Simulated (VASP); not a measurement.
# GaSb (I-4m2) in VASP: notebook

Runs on GaSb. Level: LDA. Tasks: single point.

Program: VASP 6.6.1. These are calculated values, not measurements. Logs are shortened: lines on timing, memory, paths and dates and some standing lists are left out, and cuts for length are marked.

## (1) The cell of the first run

The structure is tetragonal, space group I-4m2 (No. 119). Conventional cell: a = 4.235 Å, b = 4.235 Å, c = 6.103 Å, α = 90.00°, β = 90.00°, γ = 90.00°. Within 3.4 Å of Ga (site symmetry -4m2) lie 4 Sb at 2.61 Å. Sb (site symmetry -4m2) has 4 Ga at 2.61 Å within 3.4 Å.

## (2) Single point, LDA (strained cell)

INCAR

```
PREC = Accurate
ENCUT = 500
EDIFF = 1E-6
ISMEAR = 0
SIGMA = 0.1
LREAL = False
LASPH = True
NELM = 120
ALGO = Normal
ISIF = 2
LWAVE = False
LCHARG = False
GGA = CA
NBANDS = 16
GGA_COMPAT = False
```

KPOINTS

```
regular mesh
0
Gamma
  10 10 10
```

POSCAR

```
GaSb
1.0
    0.0000000000      2.9943634731      3.0515433845
    2.9943634731      0.0000000000      3.0515433845
    2.9943634731      2.9943634731      0.0000000000
Ga Sb
1 1
Direct
    0.0000000000      0.0000000000      0.0000000000
    0.2500000000      0.2500000000      0.2500000000
```

Potentials or basis: VASP PAW LDA potentials, release 64 (Ga_d, Sb).

Run with:

```bash
$ cat potpaw_LDA.64/Ga_d/POTCAR potpaw_LDA.64/Sb/POTCAR > POTCAR
$ mpirun -np 1 vasp_std > vasp.out
```

OUTCAR:

```text
PREC = Accurate
   ENCUT = 500
   EDIFF = 1E-6
   ISMEAR = 0
   LREAL = False
   LASPH = True
   NELM = 120
   ISIF = 2
   GGA = CA

 ion  position               nearest neighbor table
   1  0.000  0.000  0.000-   2 2.61   2 2.61   2 2.61   2 2.61
   2  0.250  0.250  0.250-   1 2.61   1 2.61   1 2.61   1 2.61

  LATTYP: Found a body centered tetragonal cell.
 ALAT       =     4.2346694343
 C/A-ratio  =     1.4412191704

  Lattice vectors:

 A1 = (  -2.9943634731,   0.0000000000,   3.0515433845)
 A2 = (   2.9943634731,   0.0000000000,   3.0515433845)
 A3 = (   0.0000000000,   2.9943634731,  -3.0515433845)

Analysis of symmetry for initial positions (statically):
=====================================================================
 Subroutine PRICEL returns:
 Original cell was already a primitive cell.

 Routine SETGRP: Setting up the symmetry group for a
 body centered tetragonal supercell.

 Subroutine GETGRP returns: Found  8 space group operations
 (whereof  8 operations were pure point group operations)
 out of a pool of 16 trial point group operations.

The static configuration has the point symmetry D_2d.

Analysis of symmetry for dynamics (positions and initial velocities):
=====================================================================
 Subroutine PRICEL returns:
 Original cell was already a primitive cell.

 Routine SETGRP: Setting up the symmetry group for a
 body centered tetragonal supercell.

 Subroutine GETGRP returns: Found  8 space group operations
 (whereof  8 operations were pure point group operations)
 out of a pool of 16 trial point group operations.

The dynamic configuration has the point symmetry D_2d.

 Subroutine INISYM returns: Found  8 space group operations
 (whereof  8 operations are pure point group operations),
 and found     1 'primitive' translations

----------------------------------------------------------------------------------------

                                     Primitive cell

  volume of cell :      54.7216

  direct lattice vectors                    reciprocal lattice vectors
     0.000000000  2.994363473  3.051543384    -0.166980396  0.166980396  0.163851513
     2.994363473  0.000000000  3.051543384     0.166980396 -0.166980396  0.163851513
     2.994363473  2.994363473  0.000000000     0.166980396  0.166980396 -0.163851513

  length of vectors
     4.275292930  4.275292930  4.234669434     0.287423423  0.287423423  0.287423423

  position of ions in fractional coordinates (direct lattice)
[... 79 lines left out ...]
   EDIFF  = 0.1E-05   stopping-criterion for ELM
   LREAL  =      F    real-space projection
   EDIFFG = 0.1E-04   stopping-criterion for IOM
   NSW    =      0    number of steps for IOM
   IBRION =     -1    ionic relax: 0-MD 1-quasi-New 2-CG
   NFREE  =      0    steps in history (QN), initial steepest desc. (CG)
   ISIF   =      2    stress and relaxation
   ISYM   =      2    0-nonsym 1-usesym 2-fastsym
   POTIM  = 0.5000    time-step for ionic-motion
   TEBEG  =    0.0;   TEEND  =   0.0 temperature during run
   PSTRESS=    0.0 pullay stress
   NELECT =      18.0000    total number of electrons
   NUPDOWN=      -1.0000    fix difference up-down
   EMIN   =  10.00;   EMAX   =-10.00  energy-range for DOS
   EFERMI =   0.00;   METHOD = LEGACY
   ISMEAR =     0;   SIGMA  =   0.10  broadening in eV -4-tet -1-fermi 0-gaus
   EFERMI_NEDOS =   21; number of points for ismear=-14 and -15
   IALGO  =     38    algorithm
   IMIX   =      4    mixing-type and parameters
     AMIX     =   0.40;   BMIX     =  1.00
     AMIX_MAG =   1.60;   BMIX_MAG =  1.00
  volume/ion in A,a.u.               =      27.36       184.64
  Fermi-wavevector in a.u.,A,eV,Ry     =   1.130089  2.135559 17.376029  1.277102
  Thomas-Fermi vector in A             =   2.266785
   LORBIT       =      0    0 simple, 1 ext, 2 COOP (PROOUT), +10 PAW based schemes
   GGA     = CA    functional components
   LHFCALC =     F    Hartree Fock is set to
   AEXX    =    0.0000 exact exchange contribution
   IVDW    =     0    specifies the selected vdW correction
   LEPSILON=     F    determine dielectric tensor
   LRPA    =     F    only Hartree local field effects (RPA)
 non-spin polarized calculation
 Gauss-broadening in eV      SIGMA  =   0.10
  energy-cutoff  :      500.00
  volume of cell :       54.72
 maximum number of plane-waves:      1407
   NGX = 15   NGY = 15   NGZ = 15

 number of electron      17.9999998 magnetization

 Free energy of the ion-electron system (eV)
  ---------------------------------------------------
  ext. energy  EPLUGINS =         0.00000000
  ---------------------------------------------------
  free energy    TOTEN  =        -8.66826986 eV

  energy without entropy =       -8.66818547  energy(sigma->0) =       -8.66822766

 E-fermi :   5.2894     XC(G=0):  -9.5924

 val. band max:        5.1944914287   @ k =   0.0000   0.0000   0.0000
 cond. band min:       5.3538293340   @ k =   0.0000   0.0000   0.0000
 fundamental gap:      0.1593379053
 Fermi energy:         5.2893646719

 k-point     1 :       0.0000    0.0000    0.0000
  band No.  band energies     occupation
      1     -10.0855      2.00000
      2     -10.0834      2.00000
      3     -10.0834      2.00000
      4     -10.0283      2.00000
      5     -10.0270      2.00000
      6      -6.6826      2.00000
[... 433 lines left out ...]
      3     -10.0615      2.00000
      4     -10.0363      2.00000
      5     -10.0256      2.00000
      6      -5.0067      2.00000
[... 8 lines left out ...]
     15      15.5695      0.00000
     16      15.5836      0.00000

 [... further k-points ...]

------------------------ aborting loop because EDIFF is reached ----------------------------------------

  FORCE on cell =-STRESS in cart. coord.  units (eV):
  Direction    XX          YY          ZZ          XY          YZ          ZX
  --------------------------------------------------------------------------------------
  -------------------------------------------------------------------------------------
  Total        0.3842663      0.3842663      0.0688029      0.0000000     -0.0000000      0.0000000
  in kB       11.2508237     11.2508237      2.0144612      0.0000000     -0.0000000      0.0000000
  external PRESSURE =       8.1720362 kB  Pullay stress =       0.0000000 kB

 VOLUME and BASIS-vectors are now :
 -----------------------------------------------------------------------------
  energy-cutoff  :      500.00
  volume of cell :       54.72
      direct lattice vectors                 reciprocal lattice vectors
     0.000000000  2.994363473  3.051543384    -0.166980396  0.166980396  0.163851513
     2.994363473  0.000000000  3.051543384     0.166980396 -0.166980396  0.163851513
     2.994363473  2.994363473  0.000000000     0.166980396  0.166980396 -0.163851513

 POSITION                                       TOTAL-FORCE (eV/Angst)
 -----------------------------------------------------------------------------------
      0.00000      0.00000      0.00000         0.000000      0.000000     -0.000000
      1.49718      1.49718      1.52577        -0.000000     -0.000000      0.000000
 -----------------------------------------------------------------------------------
    total drift:                               -0.000000     -0.000000      0.000002

  FREE ENERGIE OF THE ION-ELECTRON SYSTEM (eV)
  ---------------------------------------------------
  free  energy   TOTEN  =        -8.6682698627 eV

  energy  without entropy=       -8.6681854660  energy(sigma->0) =       -8.66822766
```

stdout:

```text
POSCAR found type information on POSCAR GaSb
 POSCAR found :  2 types and       2 ions
 scaLAPACK will be used
 LDA part: xc-table for (Slater(with rela. corr.)+CA(PZ))
 , standard interpolation
 POSCAR, INCAR and KPOINTS ok, starting setup
 FFT: planning ... GRIDC
 FFT: planning ... GRID_SOFT
 FFT: planning ... GRID
 WAVECAR not read
 entering main loop
```

Run time: 95 s. Hardware: 1 thread of Intel Xeon 8481C, shared host; peak memory 0.21 GiB.

What came out:

* Free energy: -8.6683 eV
* Pressure: 0.8 GPa
* Band gap on the k mesh: 0.16 eV

Stress tensor (GPa, compression positive):
```
1.13 0.00 0.00
0.00 1.13 0.00
0.00 0.00 0.20
```

Caveat: the cell differs from its parent crystal (strained cell); semilocal functionals underestimate gaps, and a narrow one can read as zero; spin-orbit coupling is left out, which moves the levels of the heavy elements. A k mesh can miss the band edges.

## (3) Single point, LDA

INCAR

```
SYSTEM = GaSb
  ALGO = Normal
  EDIFF = 1E-6
  ENCUT = 500
  GGA = CA
  GGA_COMPAT = .False.
  ISIF = 2
  ISMEAR = 0
  LASPH = .True.
  LCHARG = .True.
  LELF = .True.
  LREAL = .False.
  LVHAR = .True.
  LWAVE = .False.
  NBANDS = 16
  NELM = 120
  PREC = Accurate
  SIGMA = 0.01
```

KPOINTS

```
k-points
0
Gamma
  10 10 10
  0 0 0
```

POSCAR is that of step 2.

Potentials or basis: VASP PAW LDA potentials, release 64 (Ga_d, Sb).

Run with:

```bash
$ cat potpaw_LDA.64/Ga_d/POTCAR potpaw_LDA.64/Sb/POTCAR > POTCAR
$ mpirun -np 1 vasp_std > vasp.out
```

OUTCAR:

```text
SYSTEM = GaSb
   EDIFF = 1E-6
   ENCUT = 500
   GGA = CA
   ISIF = 2
   ISMEAR = 0
   LASPH = .True.
   LREAL = .False.
   NELM = 120
   PREC = Accurate

 ion  position               nearest neighbor table
   1  0.000  0.000  0.000-   2 2.61   2 2.61   2 2.61   2 2.61
   2  0.250  0.250  0.250-   1 2.61   1 2.61   1 2.61   1 2.61

  LATTYP: Found a body centered tetragonal cell.
 ALAT       =     4.2346694343
 C/A-ratio  =     1.4412191704

  Lattice vectors:

 A1 = (  -2.9943634731,   0.0000000000,   3.0515433845)
 A2 = (   2.9943634731,   0.0000000000,   3.0515433845)
 A3 = (   0.0000000000,   2.9943634731,  -3.0515433845)

Analysis of symmetry for initial positions (statically):
=====================================================================
 Subroutine PRICEL returns:
 Original cell was already a primitive cell.

 Routine SETGRP: Setting up the symmetry group for a
 body centered tetragonal supercell.

 Subroutine GETGRP returns: Found  8 space group operations
 (whereof  8 operations were pure point group operations)
 out of a pool of 16 trial point group operations.

The static configuration has the point symmetry D_2d.

Analysis of symmetry for dynamics (positions and initial velocities):
=====================================================================
 Subroutine PRICEL returns:
 Original cell was already a primitive cell.

 Routine SETGRP: Setting up the symmetry group for a
 body centered tetragonal supercell.

 Subroutine GETGRP returns: Found  8 space group operations
 (whereof  8 operations were pure point group operations)
 out of a pool of 16 trial point group operations.

The dynamic configuration has the point symmetry D_2d.

 Subroutine INISYM returns: Found  8 space group operations
 (whereof  8 operations are pure point group operations),
 and found     1 'primitive' translations

----------------------------------------------------------------------------------------

                                     Primitive cell

  volume of cell :      54.7216

[... 109 lines left out ...]
  volume/ion in A,a.u.               =      27.36       184.64
  Fermi-wavevector in a.u.,A,eV,Ry     =   1.130089  2.135559 17.376029  1.277102
  Thomas-Fermi vector in A             =   2.266785
   LORBIT       =      0    0 simple, 1 ext, 2 COOP (PROOUT), +10 PAW based schemes
   GGA     = CA    functional components
   LHFCALC =     F    Hartree Fock is set to
   AEXX    =    0.0000 exact exchange contribution
   IVDW    =     0    specifies the selected vdW correction
   LEPSILON=     F    determine dielectric tensor
   LRPA    =     F    only Hartree local field effects (RPA)
 non-spin polarized calculation
 Gauss-broadening in eV      SIGMA  =   0.01
  energy-cutoff  :      500.00
  volume of cell :       54.72
 maximum number of plane-waves:      1407
   NGX = 15   NGY = 15   NGZ = 15

 number of electron      17.9999998 magnetization

 Free energy of the ion-electron system (eV)
  ---------------------------------------------------
  ext. energy  EPLUGINS =         0.00000000
  ---------------------------------------------------
  free energy    TOTEN  =        -8.66824408 eV

  energy without entropy =       -8.66824408  energy(sigma->0) =       -8.66824408

 E-fermi :   5.2945     XC(G=0):  -9.5924

 val. band max:        5.1945258907   @ k =   0.0000   0.0000   0.0000
 cond. band min:       5.3537529800   @ k =   0.0000   0.0000   0.0000
 fundamental gap:      0.1592270893
 Fermi energy:         5.2944519548

 k-point     1 :       0.0000    0.0000    0.0000
  band No.  band energies     occupation
      1     -10.0858      2.00000
      2     -10.0837      2.00000
      3     -10.0837      2.00000
      4     -10.0286      2.00000
      5     -10.0273      2.00000
      6      -6.6826      2.00000
[... 433 lines left out ...]
      3     -10.0618      2.00000
      4     -10.0366      2.00000
      5     -10.0259      2.00000
      6      -5.0066      2.00000
[... 8 lines left out ...]
     15      15.5695      0.00000
     16      15.5836      0.00000

 [... further k-points ...]

------------------------ aborting loop because EDIFF is reached ----------------------------------------

  FORCE on cell =-STRESS in cart. coord.  units (eV):
  Direction    XX          YY          ZZ          XY          YZ          ZX
  --------------------------------------------------------------------------------------
  -------------------------------------------------------------------------------------
  Total        0.3819832      0.3819832      0.0652383      0.0000000     -0.0000000      0.0000000
  in kB       11.1839769     11.1839769      1.9100931      0.0000000     -0.0000000      0.0000000
  external PRESSURE =       8.0926823 kB  Pullay stress =       0.0000000 kB

 VOLUME and BASIS-vectors are now :
 -----------------------------------------------------------------------------
  energy-cutoff  :      500.00
  volume of cell :       54.72
      direct lattice vectors                 reciprocal lattice vectors
     0.000000000  2.994363473  3.051543384    -0.166980396  0.166980396  0.163851513
     2.994363473  0.000000000  3.051543384     0.166980396 -0.166980396  0.163851513
     2.994363473  2.994363473  0.000000000     0.166980396  0.166980396 -0.163851513

 POSITION                                       TOTAL-FORCE (eV/Angst)
 -----------------------------------------------------------------------------------
      0.00000      0.00000      0.00000         0.000000      0.000000     -0.000000
      1.49718      1.49718      1.52577        -0.000000     -0.000000      0.000000
 -----------------------------------------------------------------------------------
    total drift:                               -0.000000     -0.000000      0.000002

  FREE ENERGIE OF THE ION-ELECTRON SYSTEM (eV)
  ---------------------------------------------------
  free  energy   TOTEN  =        -8.6682440836 eV

  energy  without entropy=       -8.6682440836  energy(sigma->0) =       -8.66824408
```

stdout:

```text
POSCAR found type information on POSCAR GaSb
 POSCAR found :  2 types and       2 ions
 scaLAPACK will be used
 LDA part: xc-table for (Slater(with rela. corr.)+CA(PZ))
 , standard interpolation
 POSCAR, INCAR and KPOINTS ok, starting setup
 FFT: planning ... GRIDC
 FFT: planning ... GRID_SOFT
 FFT: planning ... GRID
 WAVECAR not read
 entering main loop
```

Run time: 47 s. Hardware: 1 thread of Intel Xeon 8481C, shared host; peak memory 0.22 GiB.

What came out:

```
Free energy            : -8.6682 eV
Pressure               : 0.8 GPa
Band gap on the k mesh : 0.16 eV
```

Levels at points of the mesh, in eV from the valence-band top:
```csv
k point,band 5,band 6,band 7,band 8,band 9,band 10,band 11,band 12,band 13,band 14
"(0.00, 0.00, 0.00)",-15.22,-11.88,-0.12,0.00,0.00,0.16,2.68,2.68,2.74,5.62
"(0.50, 0.00, 0.00)",-15.22,-10.14,-6.67,-1.34,-1.19,0.35,3.63,3.73,6.25,9.40
"(0.50, 0.50, 0.00)",-15.22,-9.29,-7.16,-2.70,-2.70,0.84,1.12,8.82,8.82,10.21
"(0.50, 0.00, 0.50)",-15.22,-9.22,-7.07,-2.82,-2.81,0.69,1.00,8.81,8.81,10.24
```

Caveat: semilocal functionals underestimate gaps, and a narrow one can read as zero; spin-orbit coupling is left out, which moves the levels of the heavy elements. A k mesh can miss the band edges.
